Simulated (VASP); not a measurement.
# BeH2O2 (P2_12_12_1) in VASP: electric field gradients with r2SCAN

Aim: the electric field gradients of BeH2O2 with r2SCAN.

Everything below comes from runs of VASP 6.6.1. Logs are shortened: lines on timing, memory, paths and dates and some standing lists are left out, and cuts for length are marked.

## Step 1: The cell of the first run

The structure is orthorhombic, space group P2_12_12_1 (No. 19). The conventional cell has a = 4.465 Å, b = 4.611 Å, c = 6.959 Å, α = 90.00°, β = 90.00°, γ = 90.00°. Be (site symmetry 1) has 4 O at 1.62 to 1.65 Å and 2 H at 2.14 to 2.15 Å within 2.2 Å. H (site symmetry 1) has 1 O at 0.98 Å within 1.3 Å. H (site symmetry 1) has 1 O at 0.98 Å within 1.3 Å. Within 1.3 Å of O (site symmetry 1) lie 1 H at 0.98 Å. O (site symmetry 1) has 1 H at 0.98 Å within 1.3 Å.

## Step 2: Electric field gradients, r2SCAN

Input file POSCAR:

```
BeH2O2
1.0
    4.4652433500      0.0000000000      0.0000000000
    0.0000000000      4.6113411200      0.0000000000
    0.0000000000      0.0000000000      6.9585260600
Be H O
4 8 8
Direct
    0.9586685300      0.1931576700      0.8729665100
    0.5413314700      0.8068423300      0.3729665100
    0.4586685300      0.3068423300      0.1270334900
    0.0413314700      0.6931576700      0.6270334900
    0.7257213900      0.5943794500      0.9226295200
    0.7742786100      0.4056205500      0.4226295200
    0.2257213900      0.9056205500      0.0773704800
    0.2742786100      0.0943794500      0.5773704800
    0.6405571400      0.9126143000      0.7142285800
    0.8594428600      0.0873857000      0.2142285800
    0.1405571400      0.5873857000      0.2857714200
    0.3594428600      0.4126143000      0.7857714200
    0.8250144300      0.6095151300      0.4451202000
    0.6749855700      0.3904848700      0.9451202000
    0.3250144300      0.8904848700      0.5548798000
    0.1749855700      0.1095151300      0.0548798000
    0.8396196300      0.8972877300      0.7734020900
    0.6603803700      0.1027122700      0.2734020900
    0.3396196300      0.6027122700      0.2265979100
    0.1603803700      0.3972877300      0.7265979100
```

Input file INCAR.step1:

```
SYSTEM = BeH2O2
ALGO = Normal
EDIFF = 1E-4
ENCUT = 520
GGA = PE
ISMEAR = -1
LASPH = .True.
LCHARG = .False.
LREAL = Auto
LWAVE = .True.
NBANDS = 48
NELM = 100
PREC = Accurate
SIGMA = 0.02
```

Input file INCAR.step2:

```
SYSTEM = BeH2O2
ALGO = Normal
EDIFF = 1E-8
ENCUT = 520
ISIF = 2
ISMEAR = -1
ISTART = 1
LASPH = .True.
LCHARG = .False.
LEFG = .True.
LMIXTAU = .True.
LREAL = Auto
LWAVE = .False.
METAGGA = R2SCAN
NBANDS = 48
NELM = 100
PREC = Accurate
SIGMA = 0.02
```

Input file KPOINTS:

```
k-points
0
Gamma
  6 5 4
  0 0 0
```

Potentials or basis: VASP PAW PBE potentials, release 64 (Be, H, O).

Launch:

```console
$ cat potpaw_PBE.64/Be/POTCAR potpaw_PBE.64/H/POTCAR potpaw_PBE.64/O/POTCAR > POTCAR
$ cp INCAR.step1 INCAR
$ mpirun -np 1 vasp_std > vasp.out
$ cp INCAR.step2 INCAR
$ mpirun -np 1 vasp_std > vasp.out
```

OUTCAR:

```text
SYSTEM = BeH2O2
   EDIFF = 1E-8
   ENCUT = 520
   ISIF = 2
   ISMEAR = -1
   ISTART = 1
   LASPH = .True.
   LREAL = Auto
   METAGGA = R2SCAN
   NELM = 100
   PREC = Accurate

 ion  position               nearest neighbor table
   1  0.959  0.193  0.873-  17 1.62  16 1.64  14 1.64  20 1.65
   2  0.541  0.807  0.373-  18 1.62  15 1.64  13 1.64  19 1.65
   3  0.459  0.307  0.127-  19 1.62  14 1.64  16 1.64  18 1.65
   4  0.041  0.693  0.627-  20 1.62  13 1.64  15 1.64  17 1.65
   5  0.726  0.594  0.923-  14 0.98
   6  0.774  0.406  0.423-  13 0.98
   7  0.226  0.906  0.077-  16 0.98
   8  0.274  0.094  0.577-  15 0.98
   9  0.641  0.913  0.714-  17 0.98
  10  0.859  0.087  0.214-  18 0.98
  11  0.141  0.587  0.286-  19 0.98
  12  0.359  0.413  0.786-  20 0.98
  13  0.825  0.610  0.445-   6 0.98   4 1.64   2 1.64
  14  0.675  0.390  0.945-   5 0.98   3 1.64   1 1.64
  15  0.325  0.890  0.555-   8 0.98   2 1.64   4 1.64
  16  0.175  0.110  0.055-   7 0.98   1 1.64   3 1.64
  17  0.840  0.897  0.773-   9 0.98   1 1.62   4 1.65
  18  0.660  0.103  0.273-  10 0.98   2 1.62   3 1.65
  19  0.340  0.603  0.227-  11 0.98   3 1.62   2 1.65
  20  0.160  0.397  0.727-  12 0.98   4 1.62   1 1.65

  LATTYP: Found a simple orthorhombic cell.
 ALAT       =     4.4652433500
 B/A-ratio  =     1.0327188819
 C/A-ratio  =     1.5583755497

  Lattice vectors:

 A1 = (   4.4652433500,   0.0000000000,   0.0000000000)
 A2 = (   0.0000000000,   4.6113411200,   0.0000000000)
 A3 = (   0.0000000000,   0.0000000000,   6.9585260600)

Analysis of symmetry for initial positions (statically):
=====================================================================
 Subroutine PRICEL returns:
 Original cell was already a primitive cell.

 Routine SETGRP: Setting up the symmetry group for a
 simple orthorhombic supercell.

 Subroutine GETGRP returns: Found  4 space group operations
 (whereof  1 operations were pure point group operations)
 out of a pool of  8 trial point group operations.

The static configuration has the point symmetry C_1 .
 The point group associated with its full space group is D_2 .

Analysis of symmetry for dynamics (positions and initial velocities):
=====================================================================
 Subroutine PRICEL returns:
 Original cell was already a primitive cell.

 Routine SETGRP: Setting up the symmetry group for a
 simple orthorhombic supercell.

 Subroutine GETGRP returns: Found  4 space group operations
 (whereof  1 operations were pure point group operations)
 out of a pool of  8 trial point group operations.

The dynamic configuration has the point symmetry C_1 .
 The point group associated with its full space group is D_2 .

 Subroutine INISYM returns: Found  4 space group operations
 (whereof  1 operations are pure point group operations),
 and found     1 'primitive' translations

----------------------------------------------------------------------------------------

                                     Primitive cell

  volume of cell :     143.2813

  direct lattice vectors                    reciprocal lattice vectors
     4.465243350  0.000000000  0.000000000     0.223951960  0.000000000  0.000000000
     0.000000000  4.611341120  0.000000000     0.000000000  0.216856653  0.000000000
     0.000000000  0.000000000  6.958526060     0.000000000  0.000000000  0.143708595

  length of vectors
     4.465243350  4.611341120  6.958526060     0.223951960  0.216856653  0.143708595

  position of ions in fractional coordinates (direct lattice)
     0.958668530  0.193157670  0.872966510
     0.541331470  0.806842330  0.372966510
     0.458668530  0.306842330  0.127033490
     0.041331470  0.693157670  0.627033490
     0.725721390  0.594379450  0.922629520
     0.774278610  0.405620550  0.422629520
[... 12 lines left out ...]
     0.339619630  0.602712270  0.226597910
     0.160380370  0.397287730  0.726597910

  ion indices of the primitive-cell ions
[... 98 lines left out ...]
   NFREE  =      0    steps in history (QN), initial steepest desc. (CG)
   ISIF   =      2    stress and relaxation
   ISYM   =      2    0-nonsym 1-usesym 2-fastsym
   POTIM  = 0.5000    time-step for ionic-motion
   TEBEG  =    0.0;   TEEND  =   0.0 temperature during run
   PSTRESS=    0.0 pullay stress
   NELECT =      64.0000    total number of electrons
   NUPDOWN=      -1.0000    fix difference up-down
   EMIN   =  10.00;   EMAX   =-10.00  energy-range for DOS
   EFERMI =   0.00;   METHOD = LEGACY
   ISMEAR =    -1;   SIGMA  =   0.02  broadening in eV -4-tet -1-fermi 0-gaus
   EFERMI_NEDOS =   21; number of points for ismear=-14 and -15
   IALGO  =     38    algorithm
   IMIX   =      4    mixing-type and parameters
     AMIX     =   0.40;   BMIX     =  1.00
     AMIX_MAG =   1.60;   BMIX_MAG =  1.00
  volume/ion in A,a.u.               =       7.16        48.35
  Fermi-wavevector in a.u.,A,eV,Ry     =   1.251425  2.364851 21.307613  1.566065
  Thomas-Fermi vector in A             =   2.385373
   LORBIT       =      0    0 simple, 1 ext, 2 COOP (PROOUT), +10 PAW based schemes
   METAGGA = R2SCAN    functional components
   LHFCALC =     F    Hartree Fock is set to
   AEXX    =    0.0000 exact exchange contribution
   IVDW    =     0    specifies the selected vdW correction
   LEPSILON=     F    determine dielectric tensor
   LRPA    =     F    only Hartree local field effects (RPA)
 non-spin polarized calculation
  energy-cutoff  :      520.00
  volume of cell :      143.28
 maximum number of plane-waves:      3885
 NGX is ok and might be reduce to    36
   NGX = 17   NGY = 17   NGZ = 25

 number of electron      64.0000010 magnetization

 Free energy of the ion-electron system (eV)
  ---------------------------------------------------
  ext. energy  EPLUGINS =         0.00000000
  ---------------------------------------------------
  free energy    TOTEN  =      -129.41123367 eV

  energy without entropy =     -129.41123367  energy(sigma->0) =     -129.41123367

 E-fermi :  -0.1928     XC(G=0):  -9.9222

 val. band max:       -0.6439091446   @ k =   0.0000   0.0000   0.0000
 cond. band min:       5.7042537653   @ k =   0.0000   0.0000   0.0000
 fundamental gap:      6.3481629099
 Fermi energy:        -0.1928004353

 k-point     1 :       0.0000    0.0000    0.0000
  band No.  band energies     occupation
      1     -20.3998      2.00000
      2     -19.6662      2.00000
      3     -19.4280      2.00000
      4     -19.0111      2.00000
      5     -18.9941      2.00000
      6     -18.9552      2.00000
[... 1117 lines left out ...]
     43      12.8263      0.00000
     44      12.8263      0.00000

 [... further k-points ...]

 [bands above 44 left out]

------------------------ aborting loop because EDIFF is reached ----------------------------------------

  FORCE on cell =-STRESS in cart. coord.  units (eV):
  Direction    XX          YY          ZZ          XY          YZ          ZX
  --------------------------------------------------------------------------------------
  -------------------------------------------------------------------------------------
  Total        0.0384803      0.0267919     -0.0955097      0.0000000      0.0000000      0.0000000
  in kB        0.4302883      0.2995884     -1.0679928      0.0000000      0.0000000      0.0000000
  external PRESSURE =      -0.1127054 kB  Pullay stress =       0.0000000 kB

 VOLUME and BASIS-vectors are now :
 -----------------------------------------------------------------------------
  energy-cutoff  :      520.00
  volume of cell :      143.28
      direct lattice vectors                 reciprocal lattice vectors
     4.465243350  0.000000000  0.000000000     0.223951960  0.000000000  0.000000000
     0.000000000  4.611341120  0.000000000     0.000000000  0.216856653  0.000000000
     0.000000000  0.000000000  6.958526060     0.000000000  0.000000000  0.143708595

 POSITION                                       TOTAL-FORCE (eV/Angst)
 -----------------------------------------------------------------------------------
      4.28069      0.89072      6.07456        -0.010746      0.028631      0.038971
      2.41718      3.72063      2.59530         0.010746     -0.028631      0.038971
      2.04807      1.41495      0.88397        -0.010746     -0.028631     -0.038971
      0.18456      3.19639      4.36323         0.010746      0.028631     -0.038971
      3.24052      2.74089      6.42014         0.007141     -0.000170      0.005787
      3.45734      1.87045      2.94088        -0.007141      0.000170      0.005787
[... 12 lines left out ...]
      1.51648      2.77931      1.57679         0.007298     -0.023683     -0.005752
      0.71614      1.83203      5.05605        -0.007298      0.023683     -0.005752
 -----------------------------------------------------------------------------------
    total drift:                               -0.000000      0.000000     -0.000000

  FREE ENERGIE OF THE ION-ELECTRON SYSTEM (eV)
  ---------------------------------------------------
  free  energy   TOTEN  =      -129.4112336746 eV

  energy  without entropy=     -129.4112336746  energy(sigma->0) =     -129.41123367

 Electric field gradients (V/A^2)
---------------------------------------------------------------------
 ion       V_xx      V_yy      V_zz      V_xy      V_xz      V_yz
---------------------------------------------------------------------
   1      -0.000    -0.933     0.933    -0.174    -0.472    -0.454
   2      -0.000    -0.933     0.933    -0.174     0.472     0.454
   3      -0.000    -0.933     0.933     0.174     0.472    -0.454
   4      -0.000    -0.933     0.933     0.174    -0.472     0.454
   5     -14.624    31.705   -17.081    10.871    -2.295    -6.771
   6     -14.624    31.705   -17.081    10.871     2.295     6.771
[... 12 lines left out ...]
  19      76.812   -42.174   -34.638    14.540   -53.811    15.340
  20      76.812   -42.174   -34.638    14.540    53.811   -15.340
---------------------------------------------------------------------

 Electric field gradients after diagonalization (V/A^2)
 (convention: |V_zz| > |V_xx| > |V_yy|)
----------------------------------------------------------------------
 ion       V_xx      V_yy      V_zz     asymmetry (V_yy - V_xx)/ V_zz
----------------------------------------------------------------------
   1      -1.111    -0.080     1.191       0.866
   2      -1.111    -0.080     1.191       0.866
   3      -1.111    -0.080     1.191       0.866
   4      -1.111    -0.080     1.191       0.866
   5     -18.459   -16.639    35.098       0.052
   6     -18.459   -16.639    35.098       0.052
[... 12 lines left out ...]
  19     -70.307   -28.677    98.984       0.421
  20     -70.307   -28.677    98.984       0.421
----------------------------------------------------------------------

           NMR quadrupolar parameters

 Cq : quadrupolar parameter    Cq=e*Q*V_zz/h
 eta: asymmetry parameters     (V_yy - V_xx)/ V_zz
 Q  : nuclear electric quadrupole moment in mb (millibarn)
----------------------------------------------------------------------
 ion       Cq(MHz)       eta       Q (mb)
----------------------------------------------------------------------
   1       0.003       0.866       1.000
   2       0.003       0.866       1.000
   3       0.003       0.866       1.000
   4       0.003       0.866       1.000
   5       0.085       0.052       1.000
   6       0.085       0.052       1.000
[... 12 lines left out ...]
  19       0.239       0.421       1.000
  20       0.239       0.421       1.000
----------------------------------------------------------------------
```

It took 8.6 min on 1 thread of Intel Xeon 6975P-C (Granite Rapids), shared host; peak memory 0.36 GiB.

Results:

```yaml
Free_energy: -129.4112 eV
Pressure: 0.0 GPa
Largest_force: 0.050 eV/Å
Band_gap_on_the_k_mesh: 6.35 eV, direct
```

Forces on the atoms (eV/Å):
```
Be  -0.011  0.029  0.039
Be   0.011 -0.029  0.039
Be  -0.011 -0.029 -0.039
Be   0.011  0.029 -0.039
H    0.007  0.000  0.006
H   -0.007  0.000  0.006
H    0.007  0.000 -0.006
H   -0.007  0.000 -0.006
H    0.001  0.004  0.012
H   -0.001 -0.004  0.012
H    0.001 -0.004 -0.012
H   -0.001  0.004 -0.012
O   -0.010  0.019  0.016
O    0.010 -0.019  0.016
O   -0.010 -0.019 -0.016
O    0.010  0.019 -0.016
O    0.007  0.024  0.006
O   -0.007 -0.024  0.006
O    0.007 -0.024 -0.006
O   -0.007  0.024 -0.006
```

Stress tensor (GPa, compression positive):
```
 0.04  0.00  0.00
 0.00  0.03  0.00
 0.00  0.00 -0.11
```

Levels at points of the mesh, in eV from the valence-band top:
```tsv
k point	band 28	band 29	band 30	band 31	band 32	band 33	band 34	band 35	band 36	band 37
(0.00, 0.00, 0.00)	-0.40	-0.26	-0.23	-0.02	0.00	6.35	9.46	9.78	9.99	10.16
(0.50, 0.00, 0.00)	-0.66	-0.58	-0.58	-0.16	-0.16	8.47	8.47	10.30	10.30	11.34
(0.00, 0.00, 0.50)	-0.81	-0.33	-0.33	-0.19	-0.19	7.56	7.56	10.41	10.41	11.04
(0.50, 0.00, 0.50)	-0.67	-0.47	-0.47	-0.15	-0.15	9.07	9.07	9.41	9.41	11.97
```

Electric field gradients, principal values (V/Å²):
| atom | least | middle | greatest (by size) |
| --- | --- | --- | --- |
| 1 Be | -0.080 | -1.111 | 1.191 |
| 2 Be | -0.080 | -1.111 | 1.191 |
| 3 Be | -0.080 | -1.111 | 1.191 |
| 4 Be | -0.080 | -1.111 | 1.191 |
| 5 H | -16.639 | -18.459 | 35.098 |
| 6 H | -16.639 | -18.459 | 35.098 |
| 7 H | -16.639 | -18.459 | 35.098 |
| 8 H | -16.639 | -18.459 | 35.098 |
| 9 H | -16.244 | -17.880 | 34.124 |
| 10 H | -16.244 | -17.880 | 34.124 |
| 11 H | -16.244 | -17.880 | 34.124 |
| 12 H | -16.244 | -17.880 | 34.124 |
| 13 O | -29.216 | -71.720 | 100.936 |
| 14 O | -29.216 | -71.720 | 100.936 |
| 15 O | -29.216 | -71.720 | 100.936 |
| 16 O | -29.216 | -71.720 | 100.936 |
| 17 O | -28.677 | -70.307 | 98.984 |
| 18 O | -28.677 | -70.307 | 98.984 |
| 19 O | -28.677 | -70.307 | 98.984 |
| 20 O | -28.677 | -70.307 | 98.984 |

Caveat: without QUAD_EFG the Cq values of the log hold for a quadrupole moment of 1 mb, not for the nuclei; the PAW data sets were made with another functional, which shifts forces and pressure a little. r2SCAN opens gaps a little over a GGA but as a rule still falls short of measured ones.
